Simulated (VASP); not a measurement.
**NdHf: single point with PBE**

The system is NdHf.

```
CELL_PARAMETERS angstrom
3.38501 0.00000 0.00000
-1.69250 2.93150 0.00000
0.00000 0.00000 5.54697
ATOMIC_POSITIONS crystal
Nd 0.00000 0.00000 0.50000
Hf 0.66667 0.33333 0.00000
```

- Program: VASP 6.6.1
- Task: single point
- Functional: PBE
- Potentials or basis: VASP PAW PBE potentials, release 64 (Nd, Hf_pv)
- Cutoff: 520 eV
- k mesh: 7 × 7 × 4
- Occupations: gaussian, width 0.2 eV
- Spin: no spin polarisation
- Dipole correction: no
- Further INCAR settings: ALGO = Normal; EDIFF = 1e-06; NBANDS = 19

The pressure is -7.0 GPa. The band gap on the k mesh is zero (band 12 reaches 4.90 eV, above the bottom of band 13 at 4.76 eV).

Stress tensor (GPa, compression positive):
```
-7.77  0.00  0.00
 0.00 -7.77  0.00
 0.00  0.00 -5.60
```

Levels at points of the mesh, in eV from the Fermi level:
| k point | band 8 | band 9 | band 10 | band 11 | band 12 | band 13 | band 14 | band 15 | band 16 | band 17 |
| --- | --- | --- | --- | --- | --- | --- | --- | --- | --- | --- |
| (0.00, 0.00, 0.00) | -5.51 | -2.07 | -0.24 | -0.04 | 0.10 | 0.10 | 0.24 | 0.24 | 0.60 | 1.55 |
| (0.00, 0.00, 0.50) | -4.40 | -2.43 | -0.29 | -0.22 | 0.14 | 0.14 | 0.29 | 0.29 | 0.55 | 0.70 |

Wall time 81 s on 1 thread of AMD EPYC 7R13 Processor (Zen 3), with other jobs on the host, peak memory 0.17 GiB.

Caveat: spin-orbit coupling is left out, which moves the levels of the heavy elements; without U or exact exchange the f levels are misplaced, which can close gaps and shift moments and volumes. Spin polarisation is off, so any magnetic state and its effect on volume and gap are missing.
